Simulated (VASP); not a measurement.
# YB4Ir6 (a cell with a defect) in VASP: single point with PBE

Aim: the single point of YB4Ir6 (a cell with a defect) with PBE.

Everything below comes from runs of VASP 6.6.1. Logs are shortened: lines on timing, memory, paths and dates and some standing lists are left out, and cuts for length are marked.

## Step 1: The cell of the first run

The cell holds a defect, 11 atoms: a = 5.407 Å, b = 5.407 Å, c = 6.175 Å, α = 89.81°, β = 89.81°, γ = 119.94°.

## Step 2: Single point, PBE

Contents of INCAR:

```
SYSTEM = YB4Ir6
PREC = Accurate
ENCUT = 420
EDIFF = 1E-6
ISMEAR = 1
SIGMA = 0.15
LREAL = .False.
LASPH = .True.
NELM = 120
ALGO = Normal
ISIF = 2
LWAVE = .False.
LCHARG = .False.
GGA = PE
NBANDS = 50
GGA_COMPAT = .False.
```

Contents of KPOINTS:

```
regular mesh
0
Gamma
  3 3 2
  0 0 0
```

Contents of POSCAR:

```
YB4Ir6
1.0
    2.7057580000      4.6812800000      0.0000000000
    2.7057580000     -4.6812800000      0.0000000000
    0.0409460000      0.0000000000     -6.1744880000
B Ir Y
4 6 1
Direct
    0.3261609704      0.6351990967      0.0059177376
    0.6711474679      0.3086079488      0.0061530608
    0.3274776272      0.6368263523      0.4941091472
    0.6701129563      0.3073123975      0.4942492398
    0.4809522595     -0.0025571652      0.2504920246
   -0.0007617209      0.5390002673      0.2502746786
    0.5179901695      0.5162778173      0.2498441976
    0.4934412578     -0.0010335440      0.7515236891
   -0.0010773753      0.5106450596      0.7497475094
    0.5045994696      0.5046214721      0.7498012791
   -0.0009777269      0.0085186075      0.7503590581
```

Potentials or basis: VASP PAW PBE potentials, release 64 (B, Ir, Y_sv).

Run with:

```
$ cat potpaw_PBE.64/B/POTCAR potpaw_PBE.64/Ir/POTCAR potpaw_PBE.64/Y_sv/POTCAR > POTCAR
$ mpirun -np 1 vasp_std > vasp.out
```

OUTCAR:

```text
SYSTEM = YB4Ir6
   PREC = Accurate
   ENCUT = 420
   EDIFF = 1E-6
   ISMEAR = 1
   LREAL = .False.
   LASPH = .True.
   NELM = 120
   ISIF = 2
   GGA = PE

 ion  position               nearest neighbor table
   1  0.326  0.635  0.006-   7 2.10  10 2.15   6 2.18   9 2.22   5 2.28   8 2.31
   2  0.671  0.309  0.006-   5 2.10   8 2.15   6 2.19   9 2.21   7 2.27  10 2.32
   3  0.327  0.637  0.494-   7 2.10  10 2.15   6 2.19   9 2.21   5 2.26   8 2.33
   4  0.670  0.307  0.494-   5 2.11   8 2.14   6 2.18   9 2.22   7 2.27  10 2.32
   5  0.481  0.997  0.250-   2 2.10   4 2.11   3 2.26   1 2.28   6 2.55   7 2.71   7 2.71   6 2.87
                             8 3.08   8 3.09
   6  0.999  0.539  0.250-   1 2.18   4 2.18   3 2.19   2 2.19   7 2.54   5 2.55   7 2.87   5 2.87
                             9 3.09   9 3.09
   7  0.518  0.516  0.250-   3 2.10   1 2.10   2 2.27   4 2.27   6 2.54   5 2.71   5 2.71   6 2.87
                            10 3.09  10 3.09
   8  0.493  0.999  0.752-   4 2.14   2 2.15   1 2.31   3 2.33   9 2.66  11 2.70  10 2.70  10 2.70
                            11 2.71   9 2.75   5 3.08   5 3.09
   9  0.999  0.511  0.750-   3 2.21   2 2.21   1 2.22   4 2.22  10 2.66   8 2.66  11 2.69  11 2.72
                            10 2.75   8 2.75   6 3.09   6 3.09
  10  0.505  0.505  0.750-   3 2.15   1 2.15   4 2.32   2 2.32   9 2.66  11 2.70   8 2.70   8 2.70
                            11 2.71   9 2.75   7 3.09   7 3.09
  11  0.999  0.009  0.750-   9 2.69   8 2.70  10 2.70   8 2.71  10 2.71   9 2.72

  LATTYP: Found a base centered monoclinic cell.
 ALAT       =     5.4115160000
 B/A-ratio  =     1.7301177711
 C/A-ratio  =     1.1410155241
 COS(beta)  =    -0.0066313352

  Lattice vectors:

 A1 = (  -2.7057580000,  -4.6812800000,   0.0000000000)
 A2 = (  -2.7057580000,   4.6812800000,   0.0000000000)
 A3 = (   0.0409460000,   0.0000000000,  -6.1744880000)

Analysis of symmetry for initial positions (statically):
=====================================================================
 Subroutine PRICEL returns:
 Original cell was already a primitive cell.

 Routine SETGRP: Setting up the symmetry group for a
 base centered monoclinic supercell.

 Subroutine GETGRP returns: Found  1 space group operations
 (whereof  1 operations were pure point group operations)
 out of a pool of  4 trial point group operations.

The static configuration has the point symmetry C_1 .

Analysis of symmetry for dynamics (positions and initial velocities):
=====================================================================
 Subroutine PRICEL returns:
 Original cell was already a primitive cell.

 Routine SETGRP: Setting up the symmetry group for a
 base centered monoclinic supercell.
[... 122 lines left out ...]
   EFERMI =   0.00;   METHOD = LEGACY
   ISMEAR =     1;   SIGMA  =   0.15  broadening in eV -4-tet -1-fermi 0-gaus
   EFERMI_NEDOS =   21; number of points for ismear=-14 and -15
   IALGO  =     38    algorithm
   IMIX   =      4    mixing-type and parameters
     AMIX     =   0.40;   BMIX     =  1.00
     AMIX_MAG =   1.60;   BMIX_MAG =  1.00
  volume/ion in A,a.u.               =      14.22        95.96
  Fermi-wavevector in a.u.,A,eV,Ry     =   1.292638  2.442732 22.734150  1.670913
  Thomas-Fermi vector in A             =   2.424333
   LORBIT       =      0    0 simple, 1 ext, 2 COOP (PROOUT), +10 PAW based schemes
   GGA     = PE    functional components
   LHFCALC =     F    Hartree Fock is set to
   AEXX    =    0.0000 exact exchange contribution
   IVDW    =     0    specifies the selected vdW correction
   LEPSILON=     F    determine dielectric tensor
   LRPA    =     F    only Hartree local field effects (RPA)
 non-spin polarized calculation
 Methfessel and Paxton  Order N= 1 SIGMA  =   0.15
  energy-cutoff  :      420.00
  volume of cell :      156.42
 maximum number of plane-waves:      3092
   NGX = 19   NGY = 19   NGZ = 21

 number of electron      77.0000003 magnetization

 Free energy of the ion-electron system (eV)
  ---------------------------------------------------
  ext. energy  EPLUGINS =         0.00000000
  ---------------------------------------------------
  free energy    TOTEN  =       -87.32910356 eV

  energy without entropy =      -87.33668517  energy(sigma->0) =      -87.33163076

 E-fermi :   6.7351     XC(G=0): -11.9558

 val. band max:        6.6708867591   @ k =   0.3333   0.0000   0.0000
 cond. band min:       6.7514322916   @ k =   0.0000   0.0000   0.0000
 fundamental gap:      0.0805455325
 Fermi energy:         6.7351257025

 k-point     1 :       0.0000    0.0000    0.0000
  band No.  band energies     occupation
      1     -35.7836      2.00000
      2     -15.8887      2.00000
      3     -15.8679      2.00000
      4     -15.8540      2.00000
      5      -5.1899      2.00000
      6      -2.9164      2.00000
[... 519 lines left out ...]
     49      10.6994      0.00000
     50      10.8366      0.00000

------------------------ aborting loop because EDIFF is reached ----------------------------------------

  FORCE on cell =-STRESS in cart. coord.  units (eV):
  Direction    XX          YY          ZZ          XY          YZ          ZX
  --------------------------------------------------------------------------------------
  -------------------------------------------------------------------------------------
  Total       19.8248940     20.6318231    -11.1336957     -0.4462275      0.0143776      0.5671391
  in kB      203.0658715    211.3312253   -114.0421546     -4.5706968      0.1472690      5.8091906
  external PRESSURE =     100.1183141 kB  Pullay stress =       0.0000000 kB

 VOLUME and BASIS-vectors are now :
 -----------------------------------------------------------------------------
  energy-cutoff  :      420.00
  volume of cell :      156.42
      direct lattice vectors                 reciprocal lattice vectors
     2.705758000  4.681280000  0.000000000     0.184791101  0.106808394  0.001225439
     2.705758000 -4.681280000  0.000000000     0.184791101 -0.106808394  0.001225439
     0.040946000  0.000000000 -6.174488000     0.000000000  0.000000000 -0.161956748

 POSITION                                       TOTAL-FORCE (eV/Angst)
 -----------------------------------------------------------------------------------
      2.60145     -1.44669     -0.03654        -0.007085     -0.024552      0.035173
      2.65123      1.69715     -0.03799         0.027830     -0.008500      0.034156
      2.62941     -1.44815     -3.05087        -0.003853     -0.025646     -0.034614
      2.66491      1.69837     -3.05174         0.022449     -0.007467     -0.034548
      4.01044     -2.41784     -1.54666        -0.044662     -0.010829     -0.000103
      4.17235      2.15450     -1.54532         0.002355     -0.000272      0.000436
      2.80871      0.00802     -1.54266         0.028877      0.033007      0.002996
      4.06887     -2.36650     -4.64027        -0.023858      0.011682     -0.001653
      4.11522      2.28576     -4.62931        -0.007343      0.014668     -0.000281
      2.76141     -0.00010     -4.62964         0.001367      0.024669     -0.001509
      2.75689      4.63682     -4.63308         0.003923     -0.006758     -0.000054
 -----------------------------------------------------------------------------------
    total drift:                                0.000025     -0.000125     -0.000009

  FREE ENERGIE OF THE ION-ELECTRON SYSTEM (eV)
  ---------------------------------------------------
  free  energy   TOTEN  =       -87.3291035613 eV

  energy  without entropy=      -87.3366851693  energy(sigma->0) =      -87.33163076
```

OSZICAR:

```text
N       E                     dE             d eps       ncg     rms          rms(c)
DAV:   1     0.655584009599E+03    0.65558E+03   -0.29898E+04  1000   0.126E+03
DAV:   2    -0.352819153223E+02   -0.69087E+03   -0.65944E+03  1000   0.424E+02
DAV:   3    -0.916143056848E+02   -0.56332E+02   -0.52657E+02  1534   0.109E+02
DAV:   4    -0.947146599822E+02   -0.31004E+01   -0.30643E+01  1600   0.235E+01
DAV:   5    -0.947838378148E+02   -0.69178E-01   -0.69049E-01  1456   0.261E+00    0.627E+01
DAV:   6    -0.892621001023E+02    0.55217E+01   -0.50395E+01  1500   0.375E+01    0.285E+01
DAV:   7    -0.899845561613E+02   -0.72246E+00   -0.32080E+01  1518   0.487E+01    0.214E+01
DAV:   8    -0.875897577154E+02    0.23948E+01   -0.15306E+01  1550   0.284E+01    0.105E+01
DAV:   9    -0.875924674623E+02   -0.27097E-02   -0.45071E+00  1542   0.139E+01    0.508E+00
DAV:  10    -0.873405972563E+02    0.25187E+00   -0.95915E-01  1510   0.918E+00    0.157E+00
DAV:  11    -0.873306269344E+02    0.99703E-02   -0.96683E-02  1430   0.205E+00    0.657E-01
DAV:  12    -0.873293487958E+02    0.12781E-02   -0.15630E-02  1480   0.106E+00    0.355E-01
DAV:  13    -0.873292572958E+02    0.91500E-04   -0.52128E-03  1488   0.577E-01    0.216E-01
DAV:  14    -0.873291626780E+02    0.94618E-04   -0.17667E-03  1496   0.304E-01    0.129E-01
DAV:  15    -0.873291047029E+02    0.57975E-04   -0.77798E-04  1520   0.189E-01    0.762E-02
DAV:  16    -0.873291037109E+02    0.99200E-06   -0.11203E-04  1280   0.717E-02    0.106E-02
DAV:  17    -0.873291032662E+02    0.44472E-06   -0.10728E-05  1336   0.203E-02    0.383E-03
DAV:  18    -0.873291035613E+02   -0.29512E-06   -0.11332E-06   736   0.790E-03
   1 F= -.87329104E+02 E0= -.87331631E+02  d E =0.758161E-02
```

stdout:

```text
POSCAR found type information on POSCAR B IrY
 POSCAR found :  3 types and      11 ions
 scaLAPACK will be used
 LDA part: xc-table for (Slater+PW92), standard interpolation
 POSCAR, INCAR and KPOINTS ok, starting setup
 FFT: planning ... GRIDC
 FFT: planning ... GRID_SOFT
 FFT: planning ... GRID
 WAVECAR not read
 entering main loop
```

Wall time 98 s (1 thread of Intel Xeon 8481C, shared host); peak memory 0.25 GiB.

What came out:

```yaml
Free_energy: -87.3291 eV
Pressure: 10.0 GPa
Largest_force: 0.046 eV/Å
Band_gap_on_the_k_mesh: zero (an odd number of electrons rules out a gap without spin polarisation)
```

Forces in eV/Å, atoms in the order of the input:
```
B   -0.007 -0.025  0.035
B    0.028 -0.009  0.034
B   -0.004 -0.026 -0.035
B    0.022 -0.007 -0.035
Ir  -0.045 -0.011  0.000
Ir   0.002  0.000  0.000
Ir   0.029  0.033  0.003
Ir  -0.024  0.012 -0.002
Ir  -0.007  0.015  0.000
Ir   0.001  0.025 -0.002
Y    0.004 -0.007  0.000
```

Caveat: the k points lie up to 0.51 Å⁻¹ apart, too coarse for converged energies and pressures of a metal; spin-orbit coupling is left out, which moves the levels of the heavy elements.

The gap in the log of VASP goes by the Fermi energy; the results here count the filled bands.